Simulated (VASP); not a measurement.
# ZnO (P6_3/mmc) in VASP: a series of runs, part 2 of 2

VASP 6.6.1. Earlier steps stand in the parts before.

**3. Vibrations by perturbation theory, PBEsol**

INCAR

```
SYSTEM = ZnO
  ALGO = Normal
  EDIFF = 1E-8
  ENCUT = 520
  GGA = PS
  IBRION = 8
  ISIF = 2
  ISMEAR = 0
  LASPH = .TRUE.
  LCHARG = .TRUE.
  LEPSILON = .TRUE.
  LREAL = .FALSE.
  LWAVE = .FALSE.
  NELM = 80
  NSW = 1
  PREC = Accurate
  SIGMA = 0.01
```

KPOINTS

```
k-points
0
G
  9 9 4
  0 0 0
```

POSCAR

```
ZnO
1.0
    2.9776189452      0.0000000000      0.0000000000
   -1.4888094726      2.5786936493      0.0000000000
    0.0000000000      0.0000000000      5.1192258110
Zn O
2 2
Direct
    0.0000000000      0.0000000000      0.0000000000
    0.0000000000      0.0000000000      0.5000000000
    0.3333333333      0.6666666667      0.2500000000
    0.6666666667      0.3333333333      0.7500000000
```

Potentials or basis: VASP PAW PBE potentials, release 64 (Zn, O).

Command:

```
$ cat potpaw_PBE.64/Zn/POTCAR potpaw_PBE.64/O/POTCAR > POTCAR
$ mpirun -np 1 vasp_std > vasp.out
```

OUTCAR:

```text
SYSTEM = ZnO
   EDIFF = 1E-8
   ENCUT = 520
   GGA = PS
   IBRION = 8
   ISIF = 2
   ISMEAR = 0
   LASPH = .TRUE.
   LEPSILON = .TRUE.
   LREAL = .FALSE.
   NELM = 80
   NSW = 1
   PREC = Accurate

 ion  position               nearest neighbor table
   1  0.000  0.000  0.000-   3 2.14   4 2.14   3 2.14   4 2.14   4 2.14   3 2.14   2 2.56   2 2.56

   2  0.000  0.000  0.500-   3 2.14   4 2.14   3 2.14   4 2.14   4 2.14   3 2.14   1 2.56   1 2.56

   3  0.333  0.667  0.250-   1 2.14   2 2.14   1 2.14   2 2.14   1 2.14   2 2.14
   4  0.667  0.333  0.750-   1 2.14   2 2.14   1 2.14   2 2.14   1 2.14   2 2.14

  LATTYP: Found a hexagonal cell.
 ALAT       =     2.9776189452
 C/A-ratio  =     1.7192346990

  Lattice vectors:

 A1 = (   2.9776189452,   0.0000000000,   0.0000000000)
 A2 = (  -1.4888094726,   2.5786936493,   0.0000000000)
 A3 = (   0.0000000000,   0.0000000000,   5.1192258110)

Analysis of symmetry for initial positions (statically):
=====================================================================
 Subroutine PRICEL returns:
 Original cell was already a primitive cell.

 Routine SETGRP: Setting up the symmetry group for a
 hexagonal supercell.

 Subroutine GETGRP returns: Found 24 space group operations
 (whereof 12 operations were pure point group operations)
 out of a pool of 24 trial point group operations.

The static configuration has the point symmetry D_3d.
 The point group associated with its full space group is D_6h.

Analysis of symmetry for dynamics (positions and initial velocities):
=====================================================================
 Subroutine PRICEL returns:
 Original cell was already a primitive cell.

 Routine SETGRP: Setting up the symmetry group for a
 hexagonal supercell.

 Subroutine GETGRP returns: Found 24 space group operations
 (whereof 12 operations were pure point group operations)
 out of a pool of 24 trial point group operations.

The dynamic configuration has the point symmetry D_3d.
 The point group associated with its full space group is D_6h.

 Subroutine INISYM returns: Found 24 space group operations
 (whereof 12 operations are pure point group operations),
 and found     1 'primitive' translations

----------------------------------------------------------------------------------------
[... 840 lines left out ...]
     0.00000  0.00000 -0.01986

 MACROSCOPIC STATIC DIELECTRIC TENSOR (including local field effects in DFT)
 ------------------------------------------------------
           5.706296    -0.000000     0.000000
           0.000000     5.706296     0.000000
           0.000000     0.000000     5.737579
 ------------------------------------------------------

 PIEZOELECTRIC TENSOR (including local field effects)  for field in x, y, z        (e  Angst)
          XX          YY          ZZ          XY          YZ          ZX
  --------------------------------------------------------------------------------
  x     0.00000     0.00000     0.00000     0.00000     0.00000     0.00000
  y     0.00000     0.00000     0.00000     0.00000     0.00000     0.00000
  z     0.00000     0.00000     0.00000     0.00000     0.00000     0.00000

 PIEZOELECTRIC TENSOR (including local field effects)  for field in x, y, z        (C/m^2)
          XX          YY          ZZ          XY          YZ          ZX
  --------------------------------------------------------------------------------
  x     0.00000     0.00000     0.00000     0.00000     0.00000     0.00000
  y     0.00000     0.00000     0.00000     0.00000     0.00000     0.00000
  z     0.00000     0.00000     0.00000     0.00000     0.00000     0.00000

 BORN EFFECTIVE CHARGES (including local field effects) (in |e|, cummulative output)
 ---------------------------------------------------------------------------------
 ion    1
    1     2.34789     0.00000     0.00000
    2     0.00000     2.34789     0.00000
    3     0.00000     0.00000     2.43982
 ion    2
    1     2.34789     0.00000     0.00000
    2     0.00000     2.34789     0.00000
    3     0.00000     0.00000     2.43982
 ion    3
    1    -2.34789     0.00000     0.00000
    2     0.00000    -2.34789     0.00000
    3    -0.00000     0.00000    -2.43982
 ion    4
    1    -2.34789     0.00000     0.00000
    2     0.00000    -2.34789     0.00000
    3    -0.00000     0.00000    -2.43982

 INTERNAL STRAIN TENSOR FOR ION    4 for displacements in x,y,z  (eV/Angst):
          X           Y           Z          XY          YZ          ZX
  --------------------------------------------------------------------------------
  x     0.00000    -0.00000     0.00000     0.79692     0.00000     0.00000
  y     0.79692    -0.79692    -0.00000     0.00000     0.00000     0.00000
  z     0.00000     0.00000     0.00000     0.00000     0.00000     0.00000

 SECOND DERIVATIVES (NOT SYMMETRIZED)
 ------------------------------------
               1X          1Y          1Z          2X          2Y          2Z          3X          3Y          3Z          4X          4Y          4Z
  1X    -1.943881    0.000000    0.000000   -1.078267    0.000000    0.000000    1.511074    0.000000    0.000000    1.511074    0.000000    0.000000
  1Y     0.000000   -1.943881    0.000000    0.000000   -1.078267    0.000000    0.000000    1.511074    0.000000    0.000000    1.511074    0.000000
  1Z    -0.000000    0.000000  -14.427462    0.000000    0.000000   11.825728    0.000000   -0.000000    1.300867    0.000000   -0.000000    1.300867
  2X    -1.078267    0.000000    0.000000   -1.943881    0.000000    0.000000    1.511074    0.000000    0.000000    1.511074    0.000000    0.000000
  2Y     0.000000   -1.078267    0.000000    0.000000   -1.943881    0.000000    0.000000    1.511074    0.000000    0.000000    1.511074    0.000000
  2Z     0.000000    0.000000   11.825728    0.000000   -0.000000  -14.427462   -0.000000    0.000000    1.300867   -0.000000    0.000000    1.300867
  3X     1.533915    0.000000    0.000000    1.533915    0.000000    0.000000   -3.471154    0.000000    0.000000    0.403324    0.000000    0.000000
  3Y     0.000000    1.533915    0.000000    0.000000    1.533915   -0.000000    0.000000   -3.471154    0.000000    0.000000    0.403324    0.000000
  3Z     0.000000    0.000000    1.334907    0.000000    0.000000    1.334907   -0.000000    0.000000   -8.551895   -0.000000    0.000000    5.882082
  4X     1.533915    0.000000    0.000000    1.533915    0.000000    0.000000    0.403324    0.000000    0.000000   -3.471154    0.000000    0.000000
  4Y     0.000000    1.533915    0.000000    0.000000    1.533915   -0.000000    0.000000    0.403324    0.000000    0.000000   -3.471154    0.000000
  4Z     0.000000    0.000000    1.334907    0.000000    0.000000    1.334907   -0.000000    0.000000    5.882082   -0.000000    0.000000   -8.551895

 Eigenvectors and eigenvalues of the dynamical matrix
 ----------------------------------------------------

   1 f  =   14.848539 THz    93.296125 2PiTHz  495.293962 cm-1    61.408597 meV
             X         Y         Z           dx          dy          dz
      0.000000  0.000000  0.000000    -0.000000   -0.000000   -0.000000
      0.000000  0.000000  2.559613    -0.000000   -0.000000   -0.000000
     -0.000000  1.719129  1.279806    -0.000000   -0.000000   -0.707107
      1.488809  0.859565  3.839419     0.000000    0.000000    0.707107
[... 71 lines left out ...]
  12 f/i=    0.036191 THz     0.227392 2PiTHz    1.207186 cm-1     0.149672 meV
             X         Y         Z           dx          dy          dz
      0.000000  0.000000  0.000000     0.000000   -0.000000   -0.635393
      0.000000  0.000000  2.559613     0.000000   -0.000000   -0.635393
     -0.000000  1.719129  1.279806     0.000000   -0.000000   -0.310284
      1.488809  0.859565  3.839419     0.000000   -0.000000   -0.310284

--------------------------------------------------------------------------------------------------------

 MACROSCOPIC STATIC DIELECTRIC TENSOR IONIC CONTRIBUTION
 ------------------------------------------------------
          16.667869     0.000000    -0.000000
           0.000000    16.667869    -0.000000
          -0.000000    -0.000000    20.791871
 ------------------------------------------------------

 ELASTIC MODULI CONTR FROM IONIC RELAXATION (kBar)
 Direction    XX          YY          ZZ          XY          YZ          ZX
 --------------------------------------------------------------------------------
 XX         -13.3624     13.3624      0.0000     -0.0000      0.0000      0.0000
 YY          13.3624    -13.3624     -0.0000      0.0000      0.0000      0.0000
 ZZ           0.0000     -0.0000     -0.0000      0.0000      0.0000      0.0000
 XY          -0.0000      0.0000      0.0000    -13.3624      0.0000      0.0000
 YZ           0.0000      0.0000      0.0000      0.0000      0.0000      0.0000
 ZX           0.0000      0.0000      0.0000      0.0000      0.0000      0.0000
 --------------------------------------------------------------------------------

 PIEZOELECTRIC TENSOR IONIC CONTR  for field in x, y, z        (C/m^2)
          XX          YY          ZZ          XY          YZ          ZX
  --------------------------------------------------------------------------------
  x    -0.00000     0.00000     0.00000    -0.00000     0.00000     0.00000
  y    -0.00000     0.00000     0.00000    -0.00000     0.00000     0.00000
  z     0.00000    -0.00000     0.00000     0.00000     0.00000     0.00000
```

OSZICAR:

```text
N       E                     dE             d eps       ncg     rms          rms(c)
DAV:   1     0.272662114937E+03    0.27266E+03   -0.19346E+04  1624   0.252E+03
DAV:   2     0.486432337171E+01   -0.26780E+03   -0.25759E+03  1704   0.443E+02
DAV:   3    -0.207582419113E+02   -0.25623E+02   -0.25430E+02  1872   0.144E+02
DAV:   4    -0.212152184521E+02   -0.45698E+00   -0.45645E+00  1770   0.202E+01
[... 207 lines left out ...]
RMM:   9    -0.378955740426E+00    0.62917E-05    0.15167E-06  2611   0.162E-03    0.185E-04
RMM:  10    -0.378955714287E+00    0.26139E-07    0.46752E-07  3213   0.456E-04    0.936E-05
RMM:  11    -0.378956057587E+00   -0.34330E-06    0.22584E-07  2866   0.126E-04    0.226E-05
RMM:  12    -0.378956055823E+00    0.17643E-08    0.60214E-08  2735   0.690E-05    0.171E-05
 Linear response finished
```

It took 5.1 min on 1 thread of Intel Xeon 6975P-C (Granite Rapids), shared host; peak memory 0.35 GiB.

Results:

- Electronic dielectric tensor (diagonal): 5.71, 5.71, 5.74
- Born charges (mean of the diagonal): Zn +2.38; O -2.38 e
- Highest phonon frequency at Γ, LO-TO splitting left out: 495 cm⁻¹

Phonon frequencies in cm⁻¹ (negative: imaginary):
| q point | frequencies |
| --- | --- |
| (0.000, 0.000, 0.000) | -1 -1 -1 60 60 237 254 254 257 257 330 495 |

Electronic dielectric tensor:
```
5.71 0.00 0.00
0.00 5.71 0.00
0.00 0.00 5.74
```

Born effective charge tensors (e):
atom 1, Zn
```
2.35 0.00 0.00
0.00 2.35 0.00
0.00 0.00 2.44
```
atom 2, Zn
```
2.35 0.00 0.00
0.00 2.35 0.00
0.00 0.00 2.44
```
atom 3, O
```
-2.35  0.00  0.00
 0.00 -2.35  0.00
 0.00  0.00 -2.44
```
atom 4, O
```
-2.35  0.00  0.00
 0.00 -2.35  0.00
 0.00  0.00 -2.44
```

Caveat: the cell stands under pressure or tension, which shifts response properties.
